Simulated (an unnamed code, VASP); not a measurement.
MgO: VASP beside the unnamed code

```
CELL_PARAMETERS angstrom
0.00000 2.12415 2.12415
2.12415 0.00000 2.12415
2.12415 2.12415 0.00000
ATOMIC_POSITIONS crystal
Mg 0.00000 0.00000 0.00000
O 0.50000 0.50000 0.50000
```

Alike in both runs: task single point; functional LDA; k mesh 8 × 8 × 8; occupations gaussian, width 0.05 eV; no spin polarisation.

|  | VASP | unnamed code |
| --- | --- | --- |
| version | VASP 6.6.1 | unnamed code |
| potentials or method | VASP PAW LDA potentials, release 64 (Mg_sv, O) | PAW, plane waves, scalar-relativistic |
| plane-wave cutoff (eV) | 840 | 420 |
| valence electrons in the cell | 16 | 16 |

|  | VASP | unnamed code | unnamed code less VASP |
| --- | --- | --- | --- |
| gap on the k mesh at the Fermi level (eV) | 4.42 | 4.41 | -0.013 |
| pressure (GPa) | -9.2 | -9.6 | -0.42 |

LDA's correlation is that of Perdew and Zunger in VASP and of Perdew and Wang (1992) in the unnamed code.

Cost of the runs:

|  | VASP | unnamed code |
| --- | --- | --- |
| wall time | not given | 0.45 s |
| run on | 1 core | 2 threads |
| processor | AMD EPYC 7571 | Arm Neoverse V2 |
| launch command | `mpirun -np 1 vasp_std > vasp.out` | `dft run input.yaml --threads 2 --pin off --max-ram 5120MiB --backend cpu --events-out ev --progress --plain --runs-dir out` |

Each run was timed once on a host shared with other jobs, which can slow it. A time includes anything else that the run computed. The unnamed code was a development build. These times show the scale of the cost.
